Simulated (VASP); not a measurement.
# ZrB2 (P6/mmm) in VASP: settings compared, part 2 of 2

VASP 6.6.1. The steps go on from the part before.

### 3 Relaxation of shape and atoms at fixed volume, PBE+D4 (10.23 Å³/atom)

This run uses another cell than the first one, of 10.23 Å³/atom.

Contents of INCAR:

```
ALGO = Normal ; EDIFF = 1E-6
EDIFFG = -0.01 ; ENCUT = 600
GGA = PE ; IBRION = 2
ISIF = 4 ; ISMEAR = 0
IVDW = 13 ; LASPH = T
LCHARG = F ; LREAL = F
LWAVE = F ; NELM = 80
NSW = 60 ; PREC = Accurate
SIGMA = 0.05
```

Contents of KPOINTS:

```
k-points
0
Gamma
  8 8 8
```

Contents of POSCAR:

```
ZrB2
1.0
    3.1756063073      0.0000000000      0.0000000000
   -1.5878031536      2.7501557346      0.0000000000
    0.0000000000      0.0000000000      3.5151557163
Zr B
1 2
Direct
    0.0000000000      0.0000000000      0.0000000000
    0.3333333333      0.6666666667      0.5000000000
    0.6666666667      0.3333333333      0.5000000000
```

Potentials or basis: VASP PAW PBE potentials, release 64 (Zr_sv, B).

On the command line:

```console
$ cat potpaw_PBE.64/Zr_sv/POTCAR potpaw_PBE.64/B/POTCAR > POTCAR
$ mpirun -np 1 vasp_std > vasp.out
```

OUTCAR:

```text
EDIFF = 1E-6
   EDIFFG = -0.01
   ENCUT = 600
   GGA = PE
   IBRION = 2
   ISIF = 4
   ISMEAR = 0
   IVDW = 13
   LASPH = T
   LREAL = F
   NELM = 80
   NSW = 60
   PREC = Accurate

 ion  position               nearest neighbor table
   1  0.000  0.000  0.000-   2 2.54   3 2.54   2 2.54   3 2.54   3 2.54   3 2.54   2 2.54   2 2.54
                             3 2.54   3 2.54   2 2.54   2 2.54
   2  0.333  0.667  0.500-   3 1.83   3 1.83   3 1.83   1 2.54   1 2.54   1 2.54   1 2.54   1 2.54
                             1 2.54
   3  0.667  0.333  0.500-   2 1.83   2 1.83   2 1.83   1 2.54   1 2.54   1 2.54   1 2.54   1 2.54
                             1 2.54

  LATTYP: Found a hexagonal cell.
 ALAT       =     3.1756063073
 C/A-ratio  =     1.1069242772

  Lattice vectors:

 A1 = (   3.1756063073,   0.0000000000,   0.0000000000)
 A2 = (  -1.5878031536,   2.7501557346,   0.0000000000)
 A3 = (   0.0000000000,   0.0000000000,   3.5151557163)

Analysis of symmetry for initial positions (statically):
=====================================================================
 Subroutine PRICEL returns:
 Original cell was already a primitive cell.

 Routine SETGRP: Setting up the symmetry group for a
 hexagonal supercell.

 Subroutine GETGRP returns: Found 24 space group operations
[... 598 lines left out ...]
      2     -16.4782      2.00000
      3     -16.2727      2.00000
      4     -15.8688      2.00000
      5       0.4385      2.00000
      6       3.4492      2.00000
      7       6.7744      2.00000
      8       7.1938      2.00000
      9       8.0745      2.00000
     10      12.2046      0.00000
     11      13.9291      0.00000
     12      15.6507      0.00000
     13      15.6977      0.00000

 [... further k-points ...]

------------------------ aborting loop because EDIFF is reached ----------------------------------------

  DFT-D4 for vdW energy calculation

  Edisp (eV):   -0.94446

  FORCE on cell =-STRESS in cart. coord.  units (eV):
  Direction    XX          YY          ZZ          XY          YZ          ZX
  --------------------------------------------------------------------------------------
  -------------------------------------------------------------------------------------
  Total      -0.87530    -0.87530    -0.88000    -0.00000     0.00000     0.00000
  in kB     -45.68127   -45.68127   -45.92688    -0.00000     0.00000     0.00000
  external pressure =      -45.76 kB  Pullay stress =        0.00 kB

 VOLUME and BASIS-vectors are now :
 -----------------------------------------------------------------------------
  energy-cutoff  :      600.00
  volume of cell :       30.70
      direct lattice vectors                 reciprocal lattice vectors
     3.174158929 -0.000000000 -0.000000000     0.315044086  0.181890788 -0.000000000
    -1.587079465  2.748902268  0.000000000     0.000000000  0.363781576 -0.000000000
     0.000000000  0.000000000  3.518362184     0.000000000 -0.000000000  0.284223155

 POSITION                                       TOTAL-FORCE (eV/Angst)
 -----------------------------------------------------------------------------------
      0.00000      0.00000      3.51836        -0.000000     -0.000000      0.000000
     -0.00000      1.83260      1.75918        -0.000000      0.000000     -0.000000
      1.58708      0.91630      1.75918         0.000000      0.000000      0.000000
 -----------------------------------------------------------------------------------
    total drift:                               -0.000000      0.000000      0.000000

  FREE ENERGIE OF THE ION-ELECTRON SYSTEM (eV)
  ---------------------------------------------------
  free  energy   TOTEN  =       -25.9207000665 eV

  energy  without entropy=      -25.9200456335  energy(sigma->0) =      -25.92037285

 reached required accuracy - stopping structural energy minimisation
```

Run time: 66 s. Hardware: 1 thread of Intel Xeon 8259CL, shared host; peak memory 0.17 GiB.

Results:

- Free energy: -25.9207 eV
- Energy gained by relaxing: 0.0 meV/atom
- Ionic steps: 2
- Pressure after relaxing: -4.6 GPa
- Band gap on the k mesh: zero (bands 9 and 10 overlap by 0.57 eV)
- Dispersion energy per atom: -0.315 eV

Final structure:
```yaml
crystal:
  lattice:
    - [3.17416, 0.00000, 0.00000]
    - [-1.58708, 2.74890, 0.00000]
    - [0.00000, 0.00000, 3.51836]
  atoms:
    - { symbol: Zr, position: [0.00000, 0.00000, 0.00000] }
    - { symbol: B, position: [0.33333, 0.66667, 0.50000] }
    - { symbol: B, position: [0.66667, 0.33333, 0.50000] }
```

### 4 Relaxation of shape and atoms at fixed volume, PBEsol+D3(BJ) (10.22 Å³/atom)

This run uses another cell than the first one, of 10.22 Å³/atom.

Contents of INCAR:

```
PREC = Accurate ; ENCUT = 600
EDIFF = 1E-6 ; ISMEAR = 0
SIGMA = 0.05 ; LREAL = False
LASPH = True ; NELM = 60
ALGO = Normal ; ISIF = 4
LWAVE = False ; LCHARG = False
GGA = PS ; IVDW = 12
IBRION = 2 ; NSW = 60
EDIFFG = -0.01
```

Contents of KPOINTS:

```
regular mesh
0
Gamma
  8 8 8
```

Contents of POSCAR:

```
ZrB2
1.0
    3.1731160873      0.0000000000      0.0000000000
   -1.5865580437      2.7479991408      0.0000000000
    0.0000000000      0.0000000000      3.5176681927
Zr B
1 2
Direct
    0.0000000000      0.0000000000      0.0000000000
    0.3333333333      0.6666666667      0.5000000000
    0.6666666667      0.3333333333      0.5000000000
```

Potentials or basis: VASP PAW PBE potentials, release 64 (Zr_sv, B).

On the command line:

```console
$ cat potpaw_PBE.64/Zr_sv/POTCAR potpaw_PBE.64/B/POTCAR > POTCAR
$ mpirun -np 1 vasp_std > vasp.out
```

OUTCAR:

```text
PREC = Accurate
   ENCUT = 600
   EDIFF = 1E-6
   ISMEAR = 0
   LREAL = False
   LASPH = True
   NELM = 60
   ISIF = 4
   GGA = PS
   IVDW = 12
   IBRION = 2
   NSW = 60
   EDIFFG = -0.01
 IVDW          = 12

 ion  position               nearest neighbor table
   1  0.000  0.000  0.000-   2 2.54   3 2.54   2 2.54   3 2.54   3 2.54   3 2.54   2 2.54   2 2.54
                             3 2.54   3 2.54   2 2.54   2 2.54
   2  0.333  0.667  0.500-   3 1.83   3 1.83   3 1.83   1 2.54   1 2.54   1 2.54   1 2.54   1 2.54
                             1 2.54
   3  0.667  0.333  0.500-   2 1.83   2 1.83   2 1.83   1 2.54   1 2.54   1 2.54   1 2.54   1 2.54
                             1 2.54

  LATTYP: Found a hexagonal cell.
 ALAT       =     3.1731160873
 C/A-ratio  =     1.1085847778

  Lattice vectors:

 A1 = (   3.1731160873,   0.0000000000,   0.0000000000)
 A2 = (  -1.5865580437,   2.7479991408,   0.0000000000)
 A3 = (   0.0000000000,   0.0000000000,   3.5176681927)

Analysis of symmetry for initial positions (statically):
=====================================================================
 Subroutine PRICEL returns:
 Original cell was already a primitive cell.

 Routine SETGRP: Setting up the symmetry group for a
[... 243 lines left out ...]
     12      14.7008      0.00000
     13      14.7008      0.00000
[... 354 lines left out ...]
  band No.  band energies     occupation
      1     -37.9207      2.00000
      2     -16.4820      2.00000
      3     -16.2753      2.00000
      4     -15.8596      2.00000
      5       0.3884      2.00000
      6       3.3783      2.00000
      7       6.6988      2.00000
      8       7.1120      2.00000
      9       7.9677      2.00000
     10      12.1185      0.00000
     11      13.8490      0.00000
     12      15.5700      0.00000
     13      15.6314      0.00000

 [... further k-points ...]

------------------------ aborting loop because EDIFF is reached ----------------------------------------

 Edisp (eV)   -1.09619

 E8    (eV) :    -0.7348

  FORCE on cell =-STRESS in cart. coord.  units (eV):
  Direction    XX          YY          ZZ          XY          YZ          ZX
  --------------------------------------------------------------------------------------
  -------------------------------------------------------------------------------------
  Total      -1.74867    -1.74867    -1.75071     0.00000     0.00000     0.00000
  in kB     -91.33994   -91.33994   -91.44668     0.00000     0.00000     0.00000
  external pressure =      -91.38 kB  Pullay stress =        0.00 kB

 VOLUME and BASIS-vectors are now :
 -----------------------------------------------------------------------------
  energy-cutoff  :      600.00
  volume of cell :       30.67
      direct lattice vectors                 reciprocal lattice vectors
     3.171846924  0.000000000  0.000000000     0.315273727  0.182023371  0.000000000
    -1.585923462  2.746900013  0.000000000    -0.000000000  0.364046742 -0.000000000
    -0.000000000  0.000000000  3.520483832    -0.000000000 -0.000000000  0.284051866

 POSITION                                       TOTAL-FORCE (eV/Angst)
 -----------------------------------------------------------------------------------
      0.00000      0.00000      0.00000        -0.000000      0.000000     -0.000000
     -0.00000      1.83127      1.76024        -0.000000      0.000000     -0.000000
      1.58592      0.91563      1.76024         0.000000     -0.000000      0.000000
 -----------------------------------------------------------------------------------
    total drift:                               -0.000000      0.000000      0.000000

  FREE ENERGIE OF THE ION-ELECTRON SYSTEM (eV)
  ---------------------------------------------------
  free  energy   TOTEN  =       -27.4943264161 eV

  energy  without entropy=      -27.4936671056  energy(sigma->0) =      -27.49399676

 reached required accuracy - stopping structural energy minimisation
```

OSZICAR:

```text
N       E                     dE             d eps       ncg     rms          rms(c)
DAV:   1     0.117713909719E+03    0.11771E+03   -0.10732E+04  1300   0.154E+03
DAV:   2    -0.226510245246E+02   -0.14036E+03   -0.13573E+03  1520   0.355E+02
DAV:   3    -0.288183473476E+02   -0.61673E+01   -0.61313E+01  2161   0.631E+01
DAV:   4    -0.289354857639E+02   -0.11714E+00   -0.11709E+00  1658   0.796E+00
DAV:   5    -0.289382925341E+02   -0.28068E-02   -0.28067E-02  2046   0.935E-01    0.224E+01
DAV:   6    -0.264413480702E+02    0.24969E+01   -0.72396E+00  1580   0.193E+01    0.929E+00
DAV:   7    -0.264024325281E+02    0.38916E-01   -0.83323E-01  1995   0.603E+00    0.326E+00
DAV:   8    -0.264001567858E+02    0.22757E-02   -0.86690E-02  1556   0.276E+00    0.759E-01
DAV:   9    -0.263981275217E+02    0.20293E-02   -0.12881E-02  1683   0.949E-01    0.131E-01
DAV:  10    -0.263980892730E+02    0.38249E-04   -0.73029E-04  1691   0.254E-01    0.394E-02
DAV:  11    -0.263980980096E+02   -0.87366E-05   -0.23651E-05  1752   0.560E-02    0.128E-02
DAV:  12    -0.263980979587E+02    0.50975E-07   -0.13343E-06  1154   0.137E-02
   1 F= -.27494297E+02 E0= -.27493969E+02  d E =-.274943E+02
       N       E                     dE             d eps       ncg     rms          rms(c)
DAV:   1    -0.263982008539E+02   -0.10284E-03   -0.47787E-03  1405   0.695E-01    0.490E-02
DAV:   2    -0.263981542830E+02    0.46571E-04   -0.10858E-04  1490   0.892E-02    0.269E-02
DAV:   3    -0.263981355019E+02    0.18781E-04   -0.50218E-05  1525   0.628E-02    0.554E-03
DAV:   4    -0.263981354618E+02    0.40108E-07   -0.96568E-07  1006   0.907E-03
   2 F= -.27494326E+02 E0= -.27493997E+02  d E =-.292197E-04
```

CONTCAR:

```text
ZrB2
   1.00000000000000
     3.1718469240998015    0.0000000000016472    0.0000000000000000
    -1.5859234620984541    2.7469000132238932    0.0000000000000000
    -0.0000000000000000    0.0000000000000000    3.5204838318717582
  Zr              B
     1     2
Direct
     0.0000000000000000    0.0000000000000000    0.0000000000000000
     0.3333333332999970    0.6666666667000030    0.5000000000000000
     0.6666666667000030    0.3333333332999970    0.5000000000000000

  0.00000000E+00  0.00000000E+00  0.00000000E+00
  0.00000000E+00  0.00000000E+00  0.00000000E+00
  0.00000000E+00  0.00000000E+00  0.00000000E+00
```

It took 71 s on 1 thread of Intel Xeon 8259CL, shared host; peak memory 0.18 GiB.

Results:

```yaml
Free_energy: -27.4943 eV
Energy_gained_by_relaxing: 0.0 meV/atom
Ionic_steps: 2
Pressure_after_relaxing: -9.1 GPa
Band_gap_on_the_k_mesh: zero (bands 9 and 10 overlap by 0.58 eV)
Dispersion_energy_per_atom: -0.365 eV
```

Final structure:
```yaml
crystal:
  lattice:
    - [3.17185, 0.00000, 0.00000]
    - [-1.58592, 2.74690, 0.00000]
    - [0.00000, 0.00000, 3.52048]
  atoms:
    - { symbol: Zr, position: [0.00000, 0.00000, 0.00000] }
    - { symbol: B, position: [0.33333, 0.66667, 0.50000] }
    - { symbol: B, position: [0.66667, 0.33333, 0.50000] }
```

Caveat: the PAW data sets were made with another functional, which shifts forces and pressure a little.

### 5 Relaxation of shape and atoms at fixed volume, PBE+D4 (10.43 Å³/atom)

This run uses another cell than the first one, of 10.43 Å³/atom.

Contents of INCAR:

```
PREC = Accurate
ENCUT = 600
EDIFF = 1E-7
ISMEAR = 0
SIGMA = 0.05
LREAL = False
LASPH = True
NELM = 100
ALGO = Normal
ISIF = 4
LWAVE = False
LCHARG = False
GGA = PE
IVDW = 13
IBRION = 2
NSW = 60
EDIFFG = -0.01
```

KPOINTS is that of step 4.

Contents of POSCAR:

```
ZrB2
1.0
    3.1950558023      0.0000000000      0.0000000000
   -1.5975279011      2.7669994913      0.0000000000
    0.0000000000      0.0000000000      3.5405778858
Zr B
1 2
Direct
    0.0000000000      0.0000000000      0.0000000000
    0.3333333333      0.6666666667      0.5000000000
    0.6666666667      0.3333333333      0.5000000000
```

Potentials or basis: VASP PAW PBE potentials, release 64 (Zr_sv, B).

On the command line:

```console
$ cat potpaw_PBE.64/Zr_sv/POTCAR potpaw_PBE.64/B/POTCAR > POTCAR
$ mpirun -np 1 vasp_std > vasp.out
```

OUTCAR:

```text
PREC = Accurate
   ENCUT = 600
   EDIFF = 1E-7
   ISMEAR = 0
   LREAL = False
   LASPH = True
   NELM = 100
   ISIF = 4
   GGA = PE
   IVDW = 13
   IBRION = 2
   NSW = 60
   EDIFFG = -0.01

 ion  position               nearest neighbor table
   1  0.000  0.000  0.000-   2 2.56   3 2.56   2 2.56   3 2.56   2 2.56   2 2.56   3 2.56   3 2.56
                             3 2.56   3 2.56   2 2.56   2 2.56
   2  0.333  0.667  0.500-   3 1.84   3 1.84   3 1.84   1 2.56   1 2.56   1 2.56   1 2.56   1 2.56
                             1 2.56
[... 643 lines left out ...]
  --------------------------------------------------------------------------------------
  -------------------------------------------------------------------------------------
  Total      -1.73253    -1.73253    -1.73822    -0.00000    -0.00000    -0.00000
  in kB     -88.68062   -88.68062   -88.97203    -0.00000    -0.00000    -0.00000
  external pressure =      -88.78 kB  Pullay stress =        0.00 kB

 VOLUME and BASIS-vectors are now :
 -----------------------------------------------------------------------------
  energy-cutoff  :      600.00
  volume of cell :       31.30
      direct lattice vectors                 reciprocal lattice vectors
     3.193268352 -0.000000000 -0.000000000     0.313158773  0.180802302  0.000000000
    -1.596634176  2.765451514 -0.000000000     0.000000000  0.361604604  0.000000000
     0.000000000 -0.000000000  3.544542712     0.000000000  0.000000000  0.282123840

 POSITION                                       TOTAL-FORCE (eV/Angst)
 -----------------------------------------------------------------------------------
      0.00000     -0.00000      3.54454         0.000000     -0.000000     -0.000000
     -0.00000      1.84363      1.77227         0.000000     -0.000000     -0.000000
      1.59663      0.92182      1.77227        -0.000000      0.000000      0.000000
 -----------------------------------------------------------------------------------
    total drift:                               -0.000000      0.000000      0.000000

  FREE ENERGIE OF THE ION-ELECTRON SYSTEM (eV)
  ---------------------------------------------------
  free  energy   TOTEN  =       -25.8956506690 eV

  energy  without entropy=      -25.8949897962  energy(sigma->0) =      -25.89532023

 reached required accuracy - stopping structural energy minimisation
```

OSZICAR:

```text
N       E                     dE             d eps       ncg     rms          rms(c)
DAV:   1     0.121552510943E+03    0.12155E+03   -0.10736E+04  1300   0.154E+03
DAV:   2    -0.214661792449E+02   -0.14302E+03   -0.13798E+03  1523   0.352E+02
DAV:   3    -0.274731991065E+02   -0.60070E+01   -0.59257E+01  2083   0.631E+01
DAV:   4    -0.276047497714E+02   -0.13155E+00   -0.13149E+00  1691   0.835E+00
[... 11 lines left out ...]
DAV:   1    -0.249727995484E+02   -0.55001E-03   -0.92402E-03  1365   0.964E-01    0.679E-02
DAV:   2    -0.249727152626E+02    0.84286E-04   -0.21128E-04  1495   0.123E-01    0.374E-02
DAV:   3    -0.249726803474E+02    0.34915E-04   -0.95153E-05  1510   0.868E-02    0.754E-03
DAV:   4    -0.249726803190E+02    0.28352E-07   -0.19518E-06  1451   0.126E-02    0.358E-03
DAV:   5    -0.249726802838E+02    0.35240E-07   -0.82805E-08  1100   0.305E-03
   2 F= -.25895651E+02 E0= -.25895320E+02  d E =-.528704E-04
```

CONTCAR:

```text
ZrB2
   1.00000000000000
     3.1932683523092789   -0.0000000000016472   -0.0000000000000000
    -1.5966341761060938    2.7654515142009037   -0.0000000000000000
     0.0000000000000000   -0.0000000000000000    3.5445427120827082
  Zr              B
     1     2
Direct
     0.0000000000000000    0.0000000000000000    1.0000000000000000
     0.3333333332999970    0.6666666667000030    0.5000000000000000
     0.6666666667000030    0.3333333332999970    0.5000000000000000

  0.00000000E+00  0.00000000E+00  0.00000000E+00
  0.00000000E+00  0.00000000E+00  0.00000000E+00
  0.00000000E+00  0.00000000E+00  0.00000000E+00
```

It took 81 s on 1 thread of Intel Xeon 8259CL, shared host; peak memory 0.17 GiB.

What came out:

* Free energy: -25.8957 eV
* Energy gained by relaxing: 0.0 meV/atom
* Ionic steps: 2
* Pressure after relaxing: -8.9 GPa
* Band gap on the k mesh: zero (bands 9 and 10 overlap by 0.57 eV)
* Dispersion energy per atom: -0.308 eV

Final structure:
```yaml
crystal:
  lattice:
    - [3.19327, 0.00000, 0.00000]
    - [-1.59663, 2.76545, 0.00000]
    - [0.00000, 0.00000, 3.54454]
  atoms:
    - { symbol: Zr, position: [0.00000, 0.00000, 0.00000] }
    - { symbol: B, position: [0.33333, 0.66667, 0.50000] }
    - { symbol: B, position: [0.66667, 0.33333, 0.50000] }
```

### 6 Relaxation of shape and atoms at fixed volume, revPBE (10.40 Å³/atom)

This run uses another cell than the first one, of 10.40 Å³/atom.

Edit INCAR of step 5 so:

```diff
@@ -7,3 +7,3 @@
 LASPH = True
-NELM = 100
+NELM = 80
 ALGO = Normal
@@ -12,4 +12,3 @@
 LCHARG = False
-GGA = PE
-IVDW = 13
+GGA = RE
 IBRION = 2
```

KPOINTS is that of step 5.

Contents of POSCAR:

```
ZrB2
1.0
    3.1832475274      0.0000000000      0.0000000000
   -1.5916237637      2.7567732252      0.0000000000
    0.0000000000      0.0000000000      3.5545445930
Zr B
1 2
Direct
    0.0000000000      0.0000000000      0.0000000000
    0.3333333333      0.6666666667      0.5000000000
    0.6666666667      0.3333333333      0.5000000000
```

Potentials or basis: VASP PAW PBE potentials, release 64 (Zr_sv, B).

On the command line:

```console
$ cat potpaw_PBE.64/Zr_sv/POTCAR potpaw_PBE.64/B/POTCAR > POTCAR
$ mpirun -np 1 vasp_std > vasp.out
```

Run time: 71 s. Hardware: 1 thread of Intel Xeon 8259CL, shared host; peak memory 0.17 GiB.

Results (log left out):

```
Free energy               : -24.1196 eV
Energy gained by relaxing : 0.0 meV/atom
Ionic steps               : 2
Pressure after relaxing   : 0.1 GPa
Band gap on the k mesh    : zero (bands 9 and 10 overlap by 0.61 eV)
```

Final structure:
```
CELL_PARAMETERS angstrom
3.18531 0.00000 0.00000
-1.59266 2.75856 0.00000
0.00000 0.00000 3.54994
ATOMIC_POSITIONS crystal
Zr 0.00000 0.00000 0.00000
B 0.33333 0.66667 0.50000
B 0.66667 0.33333 0.50000
```

Levels at points of the mesh, in eV from the Fermi level:
```tsv
k point	band 7	band 8	band 9	band 10	band 11	band 12
(0.00, 0.00, 0.00)	-2.54	-2.49	-2.31	3.39	3.39	4.18
(0.50, 0.00, 0.00)	-3.79	-2.99	-2.59	2.26	2.32	4.89
(0.00, 0.00, 0.50)	-0.90	-0.90	0.38	0.38	0.83	0.83
(0.50, 0.00, 0.50)	-4.51	-4.02	-1.99	3.73	4.03	5.26
```

Caveat: the PAW data sets were made with another functional, which shifts forces and pressure a little.

### 7 Overview

```tsv
level	cell	gap on the mesh (eV)	pressure (GPa)
PBEsol+D3(BJ)	relaxed from a = 3.163, b = 3.163, c = 3.524 Å, angles 90.0, 90.0, 120.0°, 3 atoms	none	-8.1
PBE+D4	relaxed from a = 3.176, b = 3.176, c = 3.515 Å, angles 90.0, 90.0, 120.0°, 3 atoms	none	-4.6
PBEsol+D3(BJ)	relaxed from a = 3.173, b = 3.173, c = 3.518 Å, angles 90.0, 90.0, 120.0°, 3 atoms	none	-9.1
PBE+D4	relaxed from a = 3.195, b = 3.195, c = 3.541 Å, angles 90.0, 90.0, 120.0°, 3 atoms	none	-8.9
revPBE	relaxed from a = 3.183, b = 3.183, c = 3.555 Å, angles 90.0, 90.0, 120.0°, 3 atoms	none	0.1
```

Alike in all rows: task relaxation of shape and atoms at fixed volume; potentials or basis VASP PAW PBE potentials, release 64 (Zr_sv, B); no spin polarisation; k mesh 8 × 8 × 8; cutoff (eV) 600; smearing gaussian 0.05 eV.

Caveats: the PAW data sets were made with another functional, which shifts forces and pressure a little (at least some runs).

Absolute energies hang on the potentials; compare differences alone.
